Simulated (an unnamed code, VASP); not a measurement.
**One calculation of TiSi2, two programs**

```
Ti Si
1.0
    -1.50517    1.73822    4.27530
     1.50517   -1.73822    4.27530
     1.50517    1.73822   -4.27530
Ti Si
1 2
Direct
  0.00000 0.00000 0.00000
  0.34839 0.34839 0.00000
  0.65161 0.65161 0.00000
```

Alike in both runs: task single point; functional PBEsol; k mesh 18 × 18 × 18; occupations gaussian, width 0.15 eV; no spin polarisation.

|  | VASP | unnamed code |
| --- | --- | --- |
| version | VASP 6.6.1 | unnamed code |
| potentials or method | VASP PAW PBE potentials, release 64 (Ti_sv, Si) | scalar-relativistic, plane waves, PAW |
| plane-wave cutoff (eV) | 520 | 520 |
| valence electrons in the cell | 20 | 20 |

```tsv
	VASP	unnamed code	unnamed code less VASP
gap on the k mesh at the Fermi level (eV)	none	none	-
pressure (GPa)	-6.3	-6.5	-0.13
traceless stress, the component that is largest in VASP (GPa)	2.30	2.29	-0.011
rms of the force components (eV/Å)	0.501	0.497	-0.0040
```

VASP's potentials were made for PBE, not for PBEsol, and the unnamed code warns of the same on its side. Atom by atom the forces differ by 0.004 eV/Å (rms over components). A gap of «none» marks a metal or a gap that the smearing closes.

Cost of the runs:

- unnamed code: 35 s of wall time on 2 threads of an Arm Neoverse N1, started by `dft run input.yaml --threads 2 --pin off --max-ram 4096MiB --backend cpu --events-out ev --progress --plain --runs-dir out`.

Each run was timed once on a shared host, so it is rough. A time includes anything else that the run computed. The unnamed code was a development build. These times show the scale of the cost.
